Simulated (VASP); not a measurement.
# LiOsRu3 (P4mm) in VASP: single point with PBE

Aim: the single point of LiOsRu3 with PBE.

Everything below comes from runs of VASP 6.6.1. Logs are shortened: lines on timing, memory, paths and dates and some standing lists are left out, and cuts for length are marked.

### 1 The cell of the first run

The structure is tetragonal, space group P4mm (No. 99). Conventional cell: a = 3.794 Å, b = 3.794 Å, c = 3.842 Å, α = 90.00°, β = 90.00°, γ = 90.00°. Within 3.5 Å of Li (site symmetry 4mm) lie 12 Ru at 2.66 to 2.74 Å and 8 Os at 3.27 to 3.33 Å. Ru (site symmetry 4mm) has 2 Os at 1.77 to 2.07 Å within 2.3 Å. Within 2.5 Å of Ru (site symmetry 2mm) lie 2 Os at 1.90 Å. Within 2.3 Å of Os (site symmetry 4mm) lie 6 Ru at 1.77 to 2.07 Å.

### 2 Single point, PBE

The input, INCAR:

```
  PREC = Accurate
  ENCUT = 880
  EDIFF = 1E-6
  ISMEAR = 0
  SIGMA = 0.1
  LREAL = F
  LASPH = T
  NELM = 120
  ALGO = Normal
  ISIF = 2
  LWAVE = F
  LCHARG = F
  GGA = PE
  NBANDS = 42
  GGA_COMPAT = F
```

The input, KPOINTS:

```
regular mesh
0
Gamma
  6 6 6
```

The input, POSCAR:

```
LiOsRu3
1.0
    3.7939624285      0.0000000000      0.0000000000
    0.0000000000      3.7939624285      0.0000000000
    0.0000000000      0.0000000000      3.8415058174
Li Ru Os
1 3 1
Direct
    0.0000000000      0.0000000000      0.0000000000
    0.5000000000      0.5000000000      0.9750000000
    0.0000000000      0.5000000000      0.4850000000
    0.5000000000      0.0000000000      0.4850000000
    0.5000000000      0.5000000000      0.5150000000
```

Potentials or basis: VASP PAW PBE potentials, release 64 (Li_sv, Ru_sv, Os_sv_GW).

Started as:

```console
cat potpaw_PBE.64/Li_sv/POTCAR potpaw_PBE.64/Ru_sv/POTCAR potpaw_PBE.64/Os_sv_GW/POTCAR > POTCAR
mpirun -np 1 vasp_std > vasp.out
```

OUTCAR:

```text
PREC = Accurate
   ENCUT = 880
   EDIFF = 1E-6
   ISMEAR = 0
   LREAL = F
   LASPH = T
   NELM = 120
   ISIF = 2
   GGA = PE

 ion  position               nearest neighbor table
   1  0.000  0.000  0.000-   3 2.66   4 2.66   3 2.66   4 2.66   2 2.68   2 2.68   2 2.68   2 2.68

   2  0.500  0.500  0.975-   5 1.77   5 2.07   4 2.67   3 2.67   4 2.67   3 2.67   1 2.68   1 2.68
                             1 2.68   1 2.68   3 2.73   4 2.73   4 2.73   3 2.73
   3  0.000  0.500  0.485-   5 1.90   5 1.90   1 2.66   1 2.66   2 2.67   2 2.67   4 2.68   4 2.68
                             4 2.68   4 2.68   2 2.73   2 2.73
   4  0.500  0.000  0.485-   5 1.90   5 1.90   1 2.66   1 2.66   2 2.67   2 2.67   3 2.68   3 2.68
                             3 2.68   3 2.68   2 2.73   2 2.73
   5  0.500  0.500  0.515-   2 1.77   3 1.90   4 1.90   4 1.90   3 1.90   2 2.07

  LATTYP: Found a simple tetragonal cell.
 ALAT       =     3.7939624285
 C/A-ratio  =     1.0125313283

  Lattice vectors:

 A1 = (   3.7939624285,   0.0000000000,   0.0000000000)
 A2 = (   0.0000000000,   3.7939624285,   0.0000000000)
 A3 = (   0.0000000000,   0.0000000000,   3.8415058174)

Analysis of symmetry for initial positions (statically):
=====================================================================
 Subroutine PRICEL returns:
 Original cell was already a primitive cell.

 Routine SETGRP: Setting up the symmetry group for a
 simple tetragonal supercell.

 Subroutine GETGRP returns: Found  8 space group operations
 (whereof  8 operations were pure point group operations)
 out of a pool of 16 trial point group operations.

The static configuration has the point symmetry C_4v.

Analysis of symmetry for dynamics (positions and initial velocities):
=====================================================================
 Subroutine PRICEL returns:
 Original cell was already a primitive cell.

 Routine SETGRP: Setting up the symmetry group for a
 simple tetragonal supercell.

 Subroutine GETGRP returns: Found  8 space group operations
 (whereof  8 operations were pure point group operations)
 out of a pool of 16 trial point group operations.

The dynamic configuration has the point symmetry C_4v.

 Subroutine INISYM returns: Found  8 space group operations
 (whereof  8 operations are pure point group operations),
 and found     1 'primitive' translations

----------------------------------------------------------------------------------------

                                     Primitive cell

  volume of cell :      55.2952

  direct lattice vectors                    reciprocal lattice vectors
     3.793962428  0.000000000  0.000000000     0.263576674  0.000000000  0.000000000
     0.000000000  3.793962428  0.000000000     0.000000000  0.263576674  0.000000000
     0.000000000  0.000000000  3.841505817     0.000000000  0.000000000  0.260314587

  length of vectors
     3.793962428  3.793962428  3.841505817     0.263576674  0.263576674  0.260314587

  position of ions in fractional coordinates (direct lattice)
     0.000000000  0.000000000  0.000000000
     0.500000000  0.500000000  0.975000000
     0.000000000  0.500000000  0.485000000
     0.500000000  0.000000000  0.485000000
     0.500000000  0.500000000  0.515000000

  ion indices of the primitive-cell ions
   primitive index   ion index
                 1           1
                 2           2
                 3           3
                 4           4
                 5           5

----------------------------------------------------------------------------------------

 KPOINTS: regular mesh

Automatic generation of k-mesh.
 Grid dimensions read from file:
 generate k-points for:    6    6    6

 Generating k-lattice:

  Cartesian coordinates                     Fractional coordinates (reciprocal lattice)
     0.043929446  0.000000000  0.000000000     0.166666667  0.000000000  0.000000000
     0.000000000  0.043929446  0.000000000     0.000000000  0.166666667  0.000000000
     0.000000000  0.000000000  0.043385764     0.000000000  0.000000000  0.166666667

  Length of vectors
     0.043929446  0.043929446  0.043385764

  Shift w.r.t. Gamma in fractional coordinates (k-lattice)
     0.000000000  0.000000000  0.000000000

 Subroutine IBZKPT returns following result:
 ===========================================

 Found     40 irreducible k-points:

 Following reciprocal coordinates:
            Coordinates               Weight
  0.000000  0.000000  0.000000      1.000000
  0.166667  0.000000  0.000000      4.000000
  0.333333  0.000000  0.000000      4.000000
  0.500000  0.000000  0.000000      2.000000
  0.166667  0.166667  0.000000      4.000000
  0.333333  0.166667  0.000000      8.000000
[... 16 lines left out ...]
  0.333333  0.000000  0.333333      8.000000
  0.500000  0.000000  0.333333      4.000000
 [... further k-points ...]
   k-points           NKPTS =     40   k-points in BZ     NKDIM =     40   number of bands    NBANDS=     42
   number of dos      NEDOS =    301   number of ions     NIONS =      5
   total plane-waves  NPLWV =  64000
   dimension x,y,z NGX =    40 NGY =   40 NGZ =   40
   dimension x,y,z NGXF=    80 NGYF=   80 NGZF=   80
   ions per type =               1   3   1
   NGX,Y,Z   is equivalent  to a cutoff of  17.53, 17.53, 17.31 a.u.
   NGXF,Y,Z  is equivalent  to a cutoff of  35.05, 35.05, 34.62 a.u.
 SYSTEM =  unknown system
   PREC   = accura    normal or accurate (medium, high low for compatibility)
   ISTART =      0    job   : 0-new  1-cont  2-samecut
   ICHARG =      2    charge: 1-file 2-atom 10-const
   ISPIN  =      1    spin polarized calculation?
   LNONCOLLINEAR =      F non collinear calculations
   LSORBIT =      F    spin-orbit coupling
   LASPH  =      T    aspherical Exc in radial PAW
   ENCUT  =  880.0 eV  64.68 Ry    8.04 a.u.   9.18  9.18  9.29*2*pi/ulx,y,z
   NELM   =    120;   NELMIN=  2; NELMDL= -5     # of ELM steps
   EDIFF  = 0.1E-05   stopping-criterion for ELM
   LREAL  =      F    real-space projection
   EDIFFG = 0.1E-04   stopping-criterion for IOM
   NSW    =      0    number of steps for IOM
   IBRION =     -1    ionic relax: 0-MD 1-quasi-New 2-CG
   NFREE  =      0    steps in history (QN), initial steepest desc. (CG)
   ISIF   =      2    stress and relaxation
   ISYM   =      2    0-nonsym 1-usesym 2-fastsym
   POTIM  = 0.5000    time-step for ionic-motion
   TEBEG  =    0.0;   TEEND  =   0.0 temperature during run
   PSTRESS=    0.0 pullay stress
   NELECT =      67.0000    total number of electrons
   NUPDOWN=      -1.0000    fix difference up-down
   EMIN   =  10.00;   EMAX   =-10.00  energy-range for DOS
   EFERMI =   0.00;   METHOD = LEGACY
   ISMEAR =     0;   SIGMA  =   0.10  broadening in eV -4-tet -1-fermi 0-gaus
   EFERMI_NEDOS =   21; number of points for ismear=-14 and -15
   IALGO  =     38    algorithm
   IMIX   =      4    mixing-type and parameters
     AMIX     =   0.40;   BMIX     =  1.00
     AMIX_MAG =   1.60;   BMIX_MAG =  1.00
  volume/ion in A,a.u.               =      11.06        74.63
  Fermi-wavevector in a.u.,A,eV,Ry     =   1.745302  3.298143 41.444421  3.046079
  Thomas-Fermi vector in A             =   2.817015
   LORBIT       =      0    0 simple, 1 ext, 2 COOP (PROOUT), +10 PAW based schemes
   GGA     = PE    functional components
   LHFCALC =     F    Hartree Fock is set to
   AEXX    =    0.0000 exact exchange contribution
   IVDW    =     0    specifies the selected vdW correction
   LEPSILON=     F    determine dielectric tensor
   LRPA    =     F    only Hartree local field effects (RPA)
 non-spin polarized calculation
 Gauss-broadening in eV      SIGMA  =   0.10
  energy-cutoff  :      880.00
  volume of cell :       55.30
 maximum number of plane-waves:      3308
 NGX is ok and might be reduce to    40

 number of electron      67.0000001 magnetization

 Free energy of the ion-electron system (eV)
  ---------------------------------------------------
  ext. energy  EPLUGINS =         0.00000000
  ---------------------------------------------------
  free energy    TOTEN  =        -6.50122962 eV

  energy without entropy =       -6.48368187  energy(sigma->0) =       -6.49245575

 E-fermi :  16.2197     XC(G=0): -13.9848

 val. band max:       16.2120096422   @ k =   0.3333   0.3333   0.5000
 cond. band min:      16.2505366572   @ k =   0.1667   0.0000   0.3333
 fundamental gap:      0.0385270150
 Fermi energy:        16.2196534713

 k-point     1 :       0.0000    0.0000    0.0000
  band No.  band energies     occupation
      1     -73.8754      2.00000
      2     -57.3207      2.00000
      3     -57.1183      2.00000
      4     -57.0722      2.00000
      5     -36.4875      2.00000
      6     -36.2644      2.00000
[... 34 lines left out ...]
     41      22.7044      0.00000
     42      27.3937      0.00000

 k-point     2 :       0.1667    0.0000    0.0000
  band No.  band energies     occupation
      1     -73.8704      2.00000
      2     -57.3198      2.00000
      3     -57.1413      2.00000
      4     -57.0857      2.00000
      5     -36.4946      2.00000
      6     -36.2571      2.00000
[... 34 lines left out ...]
     41      22.8885      0.00000
     42      27.0003      0.00000

 k-point     3 :       0.3333    0.0000    0.0000
  band No.  band energies     occupation
      1     -73.8605      2.00000
      2     -57.3165      2.00000
      3     -57.2081      2.00000
      4     -57.0928      2.00000
      5     -36.4855      2.00000
      6     -36.2424      2.00000
[... 34 lines left out ...]
     41      22.2819      0.00000
     42      25.4918      0.00000

 k-point     4 :       0.5000    0.0000    0.0000
  band No.  band energies     occupation
      1     -73.8555      2.00000
      2     -57.3124      2.00000
      3     -57.2459      2.00000
      4     -57.0938      2.00000
      5     -36.4795      2.00000
      6     -36.2350      2.00000
[... 844 lines left out ...]
     41      22.4771      0.00000
     42      24.3971      0.00000

 k-point    23 :       0.3333    0.0000    0.3333
  band No.  band energies     occupation
      1     -73.8482      2.00000
      2     -57.4091      2.00000
      3     -57.2077      2.00000
      4     -57.0886      2.00000
      5     -36.2231      2.00000
      6     -35.2674      2.00000
[... 34 lines left out ...]
     41      22.5494      0.00000
     42      23.8809      0.00000

 k-point    24 :       0.5000    0.0000    0.3333
  band No.  band energies     occupation
      1     -73.8432      2.00000
      2     -57.4048      2.00000
      3     -57.2454      2.00000
      4     -57.0900      2.00000
      5     -36.2157      2.00000
      6     -35.2494      2.00000
[... 34 lines left out ...]
     41      21.4432      0.00000
     42      25.4352      0.00000

 [... further k-points ...]

------------------------ aborting loop because EDIFF is reached ----------------------------------------

  FORCE on cell =-STRESS in cart. coord.  units (eV):
  Direction    XX          YY          ZZ          XY          YZ          ZX
  --------------------------------------------------------------------------------------
  -------------------------------------------------------------------------------------
  Total      110.6027711    110.6027711    113.9628429      0.0000000      0.0000000      0.0000000
  in kB     3204.7122737   3204.7122737   3302.0702630      0.0000000      0.0000000      0.0000000
  external PRESSURE =    3237.1649368 kB  Pullay stress =       0.0000000 kB

 VOLUME and BASIS-vectors are now :
 -----------------------------------------------------------------------------
  energy-cutoff  :      880.00
  volume of cell :       55.30
      direct lattice vectors                 reciprocal lattice vectors
     3.793962428  0.000000000  0.000000000     0.263576674  0.000000000  0.000000000
     0.000000000  3.793962428  0.000000000     0.000000000  0.263576674  0.000000000
     0.000000000  0.000000000  3.841505817     0.000000000  0.000000000  0.260314587

 POSITION                                       TOTAL-FORCE (eV/Angst)
 -----------------------------------------------------------------------------------
      0.00000      0.00000      0.00000        -0.000000     -0.000000     -0.156623
      1.89698      1.89698      3.74547        -0.000000      0.000000     26.846605
      0.00000      1.89698      1.86313         0.000000     -0.000000     -3.389618
      1.89698      0.00000      1.86313        -0.000000     -0.000000     -3.389618
      1.89698      1.89698      1.97838        -0.000000      0.000000    -19.910745
 -----------------------------------------------------------------------------------
    total drift:                               -0.000000      0.000000     -0.001148

  FREE ENERGIE OF THE ION-ELECTRON SYSTEM (eV)
  ---------------------------------------------------
  free  energy   TOTEN  =        -6.5012296212 eV

  energy  without entropy=       -6.4836818692  energy(sigma->0) =       -6.49245575
```

Wall time 5.1 min (1 thread of Intel Xeon Platinum 8375C at 2.90GHz (Ice Lake), shared host); peak memory 0.36 GiB.

Results:

| Property | Result |
| --- | --- |
| Free energy | -6.5012 eV |
| Pressure | 323.7 GPa |
| Largest force | 26.847 eV/Å |
| Band gap on the k mesh | zero (an odd number of electrons rules out a gap without spin polarisation) |

Forces in eV/Å, atoms in the order of the input:
```
Li    0.000   0.000  -0.157
Ru    0.000   0.000  26.847
Ru    0.000   0.000  -3.390
Ru    0.000   0.000  -3.390
Os    0.000   0.000 -19.911
```

Caveat: atoms lie so close that the PAW spheres overlap strongly, which falsifies energies and pressures; the stress differs along the axes, from 320 to 330 GPa; spin-orbit coupling is left out, which moves the levels of the heavy elements; forces of over 1 eV/Å act on the atoms, so gaps and moduli don't describe the material at rest.

The gap in the log of VASP goes by the Fermi energy; the results here count the filled bands.